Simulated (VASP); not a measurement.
Here is a VASP 6.6.1 calculation.

INCAR

```
SYSTEM = MgS
PREC     = Accurate       ! precision mode
ENCUT    = 600            ! plane-wave cutoff, eV
EDIFF    = 1E-6           ! SCF threshold, eV
ISMEAR   = 0              ! smearing method
SIGMA    = 0.02           ! smearing width, eV
LREAL    = .FALSE.        ! projectors in reciprocal space
LASPH    = .TRUE.         ! aspherical terms in the spheres
NELM     = 120            ! most SCF steps
ALGO     = Normal         ! electronic algorithm
ISIF     = 2              ! what is computed and relaxed
LWAVE    = .FALSE.        ! write WAVECAR
LCHARG   = .FALSE.        ! write CHGCAR
GGA      = PS             ! functional
NBANDS   = 11             ! bands
GGA_COMPAT= .FALSE.
```

The input KPOINTS:

```
regular mesh
0
G
  6 6 6
  0 0 0
```

File POSCAR:

```
MgS
1.0
    0.0000000000      2.7974445212      2.8660944701
    2.7974445212      0.0000000000      2.8660944701
    2.7974445212      2.7974445212      0.0000000000
Mg S
1 1
Direct
    0.0000000000      0.0000000000      0.0000000000
    0.2500000000      0.2500000000      0.2500000000
```

Potentials or basis: VASP PAW PBE potentials, release 64 (Mg, S).

The run is started by

```console
$ cat potpaw_PBE.64/Mg/POTCAR potpaw_PBE.64/S/POTCAR > POTCAR
$ mpirun -np 1 vasp_std > vasp.out
```

(1) Predict the band gap on the k mesh.

(2) Estimate the pressure.

## Answers

(1) 3.33 eV.

(2) 0.3 GPa.

Caveat: the cell differs from its parent crystal (strained cell); the PAW data sets were made with another functional, which shifts forces and pressure a little.

Time and hardware: the PBEsol single point behind this (2 atoms in its input) took 12 s of wall time on one MPI rank of Intel Xeon 8481C. The host was shared with other jobs.
